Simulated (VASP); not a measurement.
# Ga3BSb2 (P-62m) in VASP: single point with PBE

Aim: the single point of Ga3BSb2 with PBE.

Program: VASP 6.6.1. These are calculated values, not measurements. Logs are shortened: lines on timing, memory, paths and dates and some standing lists are left out, and cuts for length are marked.

## Step 1: The cell of the first run

It takes space group P-62m (No. 189, hexagonal). The conventional cell has a = 5.464 Å, b = 5.464 Å, c = 7.689 Å, α = 90.00°, β = 90.00°, γ = 120.00°. Ga (site symmetry m2m) has 6 Ga at 2.86 to 3.90 Å and 4 Sb at 2.86 to 3.67 Å within 4.0 Å. Within 2.7 Å of B (site symmetry -62m) lie 2 Sb at 2.08 Å. Within 2.7 Å of Sb (site symmetry 3m) lie 1 B at 2.08 Å.

The cell was generated, and may not be a known phase.

## Step 2: Single point, PBE

Contents of INCAR:

```
SYSTEM = Ga3BSb2
PREC     = Accurate       ! precision mode
ENCUT    = 500            ! plane-wave cutoff, eV
EDIFF    = 1E-6           ! SCF threshold, eV
ISMEAR   = 0              ! smearing method
SIGMA    = 0.2            ! smearing width, eV
LREAL    = .False.        ! projectors in reciprocal space
LASPH    = .True.         ! aspherical terms in the spheres
NELM     = 120            ! most SCF steps
ALGO     = Normal         ! electronic algorithm
ISIF     = 2              ! what is computed and relaxed
LWAVE    = .False.        ! write WAVECAR
LCHARG   = .True.         ! write CHGCAR
GGA      = PE             ! functional
LELF     = .True.         ! ELF
LVHAR    = .True.       
NBANDS   = 35             ! bands
GGA_COMPAT= .False.
```

Contents of KPOINTS:

```
regular mesh
0
Gamma
  4 4 2
  0 0 0
```

Contents of POSCAR:

```
Ga3BSb2
1.0
    5.4644948846     -0.0000000035      0.0000000000
   -2.7322474392      4.7323913907      0.0000000000
    0.0000000000      0.0000000000      7.6892870364
Ga B Sb
3 1 2
Direct
    0.5876986311      0.0000000000      0.0000000000
    0.0000000000      0.5876986311      0.0000000000
    0.4123013689      0.4123013689      0.0000000000
    0.0000000000      0.0000000000      0.5000000000
    0.0000000000      0.0000000000      0.2300036826
    0.0000000000      0.0000000000      0.7699963174
```

Potentials or basis: VASP PAW PBE potentials, release 64 (Ga_d, B, Sb).

Launch:

```console
$ cat potpaw_PBE.64/Ga_d/POTCAR potpaw_PBE.64/B/POTCAR potpaw_PBE.64/Sb/POTCAR > POTCAR
$ mpirun -np 1 vasp_std > vasp.out
```

OUTCAR:

```text
SYSTEM = Ga3BSb2
   PREC = Accurate
   ENCUT = 500
   EDIFF = 1E-6
   ISMEAR = 0
   LREAL = .False.
   LASPH = .True.
   NELM = 120
   ISIF = 2
   GGA = PE

 ion  position               nearest neighbor table
   1  0.588  0.000  0.000-   3 2.86   3 2.86   2 2.86   2 2.86   5 2.86   6 2.86
   2  0.000  0.588  0.000-   3 2.86   3 2.86   1 2.86   1 2.86   5 2.86   6 2.86
   3  0.412  0.412  0.000-   1 2.86   2 2.86   1 2.86   2 2.86   5 2.86   6 2.86
   4  0.000  0.000  0.500-   5 2.08   6 2.08
   5  0.000  0.000  0.230-   4 2.08   2 2.86   1 2.86   3 2.86   6 3.54
   6  0.000  0.000  0.770-   4 2.08   2 2.86   1 2.86   3 2.86   5 3.54

  LATTYP: Found a hexagonal cell.
 ALAT       =     5.4644948846
 C/A-ratio  =     1.4071359199

  Lattice vectors:

 A1 = (   5.4644948846,  -0.0000000035,   0.0000000000)
 A2 = (  -2.7322474392,   4.7323913907,   0.0000000000)
 A3 = (   0.0000000000,   0.0000000000,   7.6892870364)

Analysis of symmetry for initial positions (statically):
=====================================================================
 Subroutine PRICEL returns:
 Original cell was already a primitive cell.

 Routine SETGRP: Setting up the symmetry group for a
 hexagonal supercell.

 Subroutine GETGRP returns: Found 12 space group operations
 (whereof 12 operations were pure point group operations)
 out of a pool of 24 trial point group operations.

The static configuration has the point symmetry D_3h.

Analysis of symmetry for dynamics (positions and initial velocities):
=====================================================================
 Subroutine PRICEL returns:
 Original cell was already a primitive cell.

 Routine SETGRP: Setting up the symmetry group for a
 hexagonal supercell.

 Subroutine GETGRP returns: Found 12 space group operations
 (whereof 12 operations were pure point group operations)
 out of a pool of 24 trial point group operations.

The dynamic configuration has the point symmetry D_3h.

 Subroutine INISYM returns: Found 12 space group operations
 (whereof 12 operations are pure point group operations),
 and found     1 'primitive' translations

----------------------------------------------------------------------------------------

                                     Primitive cell

  volume of cell :     198.8460

  direct lattice vectors                    reciprocal lattice vectors
     5.464494885 -0.000000003  0.000000000     0.182999531  0.105654828  0.000000000
    -2.732247439  4.732391391  0.000000000     0.000000000  0.211309657  0.000000000
     0.000000000  0.000000000  7.689287036     0.000000000  0.000000000  0.130051069

  length of vectors
     5.464494885  5.464494885  7.689287036     0.211309657  0.211309657  0.130051069

  position of ions in fractional coordinates (direct lattice)
     0.587698631  1.000000000  0.000000000
     0.000000000  0.587698631  0.000000000
     0.412301369  0.412301369  0.000000000
     0.000000000  0.000000000  0.500000000
     0.000000000  0.000000000  0.230003683
     0.000000000  0.000000000  0.769996317

  ion indices of the primitive-cell ions
   primitive index   ion index
                 1           1
                 2           2
                 3           3
                 4           4
                 5           5
                 6           6

----------------------------------------------------------------------------------------

 KPOINTS: regular mesh

Automatic generation of k-mesh.
 Grid dimensions read from file:
 generate k-points for:    4    4    2

 Generating k-lattice:

  Cartesian coordinates                     Fractional coordinates (reciprocal lattice)
     0.045749883  0.026413707  0.000000000     0.250000000  0.000000000  0.000000000
     0.000000000  0.052827414  0.000000000    -0.000000000  0.250000000  0.000000000
     0.000000000  0.000000000  0.065025535     0.000000000  0.000000000  0.500000000

  Length of vectors
     0.052827414  0.052827414  0.065025535

  Shift w.r.t. Gamma in fractional coordinates (k-lattice)
     0.000000000  0.000000000  0.000000000

 Subroutine IBZKPT returns following result:
 ===========================================

 Found      8 irreducible k-points:

 Following reciprocal coordinates:
            Coordinates               Weight
  0.000000  0.000000  0.000000      1.000000
  0.250000  0.000000  0.000000      6.000000
  0.500000  0.000000  0.000000      3.000000
  0.250000  0.250000  0.000000      6.000000
  0.000000  0.000000  0.500000      1.000000
  0.250000  0.000000  0.500000      6.000000
  0.500000  0.000000  0.500000      3.000000
  0.250000  0.250000  0.500000      6.000000
   k-points           NKPTS =      8   k-points in BZ     NKDIM =      8   number of bands    NBANDS=     35
   number of dos      NEDOS =    301   number of ions     NIONS =      6
   total plane-waves  NPLWV =  89600
   dimension x,y,z NGX =    40 NGY =   40 NGZ =   56
   dimension x,y,z NGXF=    80 NGYF=   80 NGZF=  112
   ions per type =               3   1   2
   NGX,Y,Z   is equivalent  to a cutoff of  12.17, 12.17, 12.11 a.u.
   NGXF,Y,Z  is equivalent  to a cutoff of  24.34, 24.34, 24.21 a.u.
 SYSTEM =  Ga3BSb2
   PREC   = accura    normal or accurate (medium, high low for compatibility)
   ISTART =      0    job   : 0-new  1-cont  2-samecut
   ICHARG =      2    charge: 1-file 2-atom 10-const
   ISPIN  =      1    spin polarized calculation?
   LNONCOLLINEAR =      F non collinear calculations
   LSORBIT =      F    spin-orbit coupling
   LASPH  =      T    aspherical Exc in radial PAW
   ENCUT  =  500.0 eV  36.75 Ry    6.06 a.u.   9.96  9.96 14.02*2*pi/ulx,y,z
   NELM   =    120;   NELMIN=  2; NELMDL= -5     # of ELM steps
   EDIFF  = 0.1E-05   stopping-criterion for ELM
   LREAL  =      F    real-space projection
   EDIFFG = 0.1E-04   stopping-criterion for IOM
   NSW    =      0    number of steps for IOM
   IBRION =     -1    ionic relax: 0-MD 1-quasi-New 2-CG
   NFREE  =      0    steps in history (QN), initial steepest desc. (CG)
   ISIF   =      2    stress and relaxation
   ISYM   =      2    0-nonsym 1-usesym 2-fastsym
   POTIM  = 0.5000    time-step for ionic-motion
   TEBEG  =    0.0;   TEEND  =   0.0 temperature during run
   PSTRESS=    0.0 pullay stress
   NELECT =      52.0000    total number of electrons
   NUPDOWN=      -1.0000    fix difference up-down
   EMIN   =  10.00;   EMAX   =-10.00  energy-range for DOS
   EFERMI =   0.00;   METHOD = LEGACY
   ISMEAR =     0;   SIGMA  =   0.20  broadening in eV -4-tet -1-fermi 0-gaus
   EFERMI_NEDOS =   21; number of points for ismear=-14 and -15
   IALGO  =     38    algorithm
   IMIX   =      4    mixing-type and parameters
     AMIX     =   0.40;   BMIX     =  1.00
     AMIX_MAG =   1.60;   BMIX_MAG =  1.00
  volume/ion in A,a.u.               =      33.14       223.65
  Fermi-wavevector in a.u.,A,eV,Ry     =   1.046896  1.978347 14.911877  1.095992
  Thomas-Fermi vector in A             =   2.181754
   LORBIT       =      0    0 simple, 1 ext, 2 COOP (PROOUT), +10 PAW based schemes
   GGA     = PE    functional components
   LHFCALC =     F    Hartree Fock is set to
   AEXX    =    0.0000 exact exchange contribution
   IVDW    =     0    specifies the selected vdW correction
   LEPSILON=     F    determine dielectric tensor
   LRPA    =     F    only Hartree local field effects (RPA)
 non-spin polarized calculation
 Gauss-broadening in eV      SIGMA  =   0.20
  energy-cutoff  :      500.00
  volume of cell :      198.85
 maximum number of plane-waves:      5076
 NGX is ok and might be reduce to    40

 number of electron      52.0000020 magnetization

 Free energy of the ion-electron system (eV)
  ---------------------------------------------------
  ext. energy  EPLUGINS =         0.00000000
  ---------------------------------------------------
  free energy    TOTEN  =       -20.27697790 eV

  energy without entropy =      -20.23330240  energy(sigma->0) =      -20.25514015

 E-fermi :   2.3152     XC(G=0):  -7.7010

 val. band max:        2.2969180155   @ k =   0.2500   0.2500   0.0000
 cond. band min:       2.4010027614   @ k =   0.5000   0.0000   0.5000
 fundamental gap:      0.1040847460
 Fermi energy:         2.3151952931

 k-point     1 :       0.0000    0.0000    0.0000
  band No.  band energies     occupation
      1     -12.7970      2.00000
      2     -12.7450      2.00000
      3     -12.7450      2.00000
      4     -12.7213      2.00000
      5     -12.7014      2.00000
      6     -12.7014      2.00000
[... 27 lines left out ...]
     34       6.2691      0.00000
     35       7.6553      0.00000

 k-point     2 :       0.2500    0.0000    0.0000
  band No.  band energies     occupation
      1     -12.8170      2.00000
      2     -12.7465      2.00000
      3     -12.7229      2.00000
      4     -12.7201      2.00000
      5     -12.7069      2.00000
      6     -12.6956      2.00000
[... 27 lines left out ...]
     34       6.5599      0.00000
     35       7.2302      0.00000

 k-point     3 :       0.5000    0.0000    0.0000
  band No.  band energies     occupation
      1     -12.8036      2.00000
      2     -12.7828      2.00000
      3     -12.7299      2.00000
      4     -12.7287      2.00000
      5     -12.6851      2.00000
      6     -12.6824      2.00000
[... 27 lines left out ...]
     34       7.0499      0.00000
     35       7.2593      0.00000

 k-point     4 :       0.2500    0.2500    0.0000
  band No.  band energies     occupation
      1     -12.8169      2.00000
      2     -12.7737      2.00000
      3     -12.7143      2.00000
      4     -12.7075      2.00000
      5     -12.6988      2.00000
      6     -12.6984      2.00000
[... 27 lines left out ...]
     34       6.8980      0.00000
     35       7.0302      0.00000

 k-point     5 :       0.0000    0.0000    0.5000
  band No.  band energies     occupation
      1     -12.7970      2.00000
      2     -12.7450      2.00000
      3     -12.7450      2.00000
      4     -12.7213      2.00000
      5     -12.7014      2.00000
      6     -12.7014      2.00000
[... 27 lines left out ...]
     34       5.9216      0.00000
     35       6.0147      0.00000

 k-point     6 :       0.2500    0.0000    0.5000
  band No.  band energies     occupation
      1     -12.8170      2.00000
      2     -12.7465      2.00000
      3     -12.7230      2.00000
      4     -12.7200      2.00000
      5     -12.7071      2.00000
      6     -12.6956      2.00000
[... 27 lines left out ...]
     34       6.3748      0.00000
     35       6.8677      0.00000

 k-point     7 :       0.5000    0.0000    0.5000
  band No.  band energies     occupation
      1     -12.8036      2.00000
      2     -12.7828      2.00000
      3     -12.7299      2.00000
      4     -12.7290      2.00000
      5     -12.6851      2.00000
      6     -12.6825      2.00000
[... 27 lines left out ...]
     34       6.8866      0.00000
     35       7.7412      0.00000

 k-point     8 :       0.2500    0.2500    0.5000
  band No.  band energies     occupation
      1     -12.8169      2.00000
      2     -12.7737      2.00000
      3     -12.7147      2.00000
      4     -12.7075      2.00000
      5     -12.6988      2.00000
      6     -12.6984      2.00000
[... 27 lines left out ...]
     34       6.5015      0.00000
     35       7.2585      0.00000

------------------------ aborting loop because EDIFF is reached ----------------------------------------

  FORCE on cell =-STRESS in cart. coord.  units (eV):
  Direction    XX          YY          ZZ          XY          YZ          ZX
  --------------------------------------------------------------------------------------
  -------------------------------------------------------------------------------------
  Total        0.1758912      0.1758912      0.4968091      0.0000000      0.0000000     -0.0000000
  in kB        1.4172220      1.4172220      4.0029793      0.0000000      0.0000000     -0.0000000
  external PRESSURE =       2.2791411 kB  Pullay stress =       0.0000000 kB

 VOLUME and BASIS-vectors are now :
 -----------------------------------------------------------------------------
  energy-cutoff  :      500.00
  volume of cell :      198.85
      direct lattice vectors                 reciprocal lattice vectors
     5.464494885 -0.000000003  0.000000000     0.182999531  0.105654828  0.000000000
    -2.732247439  4.732391391  0.000000000     0.000000000  0.211309657  0.000000000
     0.000000000  0.000000000  7.689287036     0.000000000  0.000000000  0.130051069

 POSITION                                       TOTAL-FORCE (eV/Angst)
 -----------------------------------------------------------------------------------
      3.21148     -0.00000      0.00000         0.005055     -0.000000      0.000000
     -1.60574      2.78122      0.00000        -0.002527      0.004377      0.000000
      1.12651      1.95117      0.00000        -0.002527     -0.004377      0.000000
      0.00000      0.00000      3.84464        -0.000000     -0.000000      0.000000
      0.00000      0.00000      1.76856        -0.000000     -0.000000     -0.112427
      0.00000      0.00000      5.92072        -0.000000     -0.000000      0.112427
 -----------------------------------------------------------------------------------
    total drift:                               -0.000000     -0.000000      0.000000

  FREE ENERGIE OF THE ION-ELECTRON SYSTEM (eV)
  ---------------------------------------------------
  free  energy   TOTEN  =       -20.2769779010 eV

  energy  without entropy=      -20.2333024009  energy(sigma->0) =      -20.25514015
```

Run time: 54 s. Hardware: 1 thread of Intel Xeon 8481C, shared host; peak memory 0.3 GiB.

What came out:

| Item | Value |
| --- | --- |
| Free energy | -20.2770 eV |
| Pressure | 0.2 GPa |
| Largest force | 0.112 eV/Å |
| Band gap on the k mesh | zero (bands 26 and 27 overlap by 2.35 eV) |

Forces on the atoms (eV/Å):
```
Ga   0.005  0.000  0.000
Ga  -0.003  0.004  0.000
Ga  -0.003 -0.004  0.000
B    0.000  0.000  0.000
Sb   0.000  0.000 -0.112
Sb   0.000  0.000  0.112
```

Levels at points of the mesh, in eV from the Fermi level:
| k point | band 24 | band 25 | band 26 | band 27 | band 28 | band 29 |
| --- | --- | --- | --- | --- | --- | --- |
| (0.00, 0.00, 0.00) | -2.12 | -1.92 | -0.71 | -0.71 | 0.13 | 0.13 |
| (0.50, 0.00, 0.00) | -1.49 | -1.19 | -0.73 | 0.60 | 1.72 | 2.03 |
| (0.00, 0.00, 0.50) | -1.98 | -1.92 | -1.73 | -1.73 | 0.80 | 1.94 |
| (0.50, 0.00, 0.50) | -2.03 | 0.09 | 0.63 | 0.82 | 1.31 | 1.75 |

Caveat: the k points lie up to 0.41 Å⁻¹ apart, too coarse for converged energies and pressures of a metal; spin-orbit coupling is left out, which moves the levels of the heavy elements.

The gap in the log of VASP goes by the Fermi energy; the results here count the filled bands.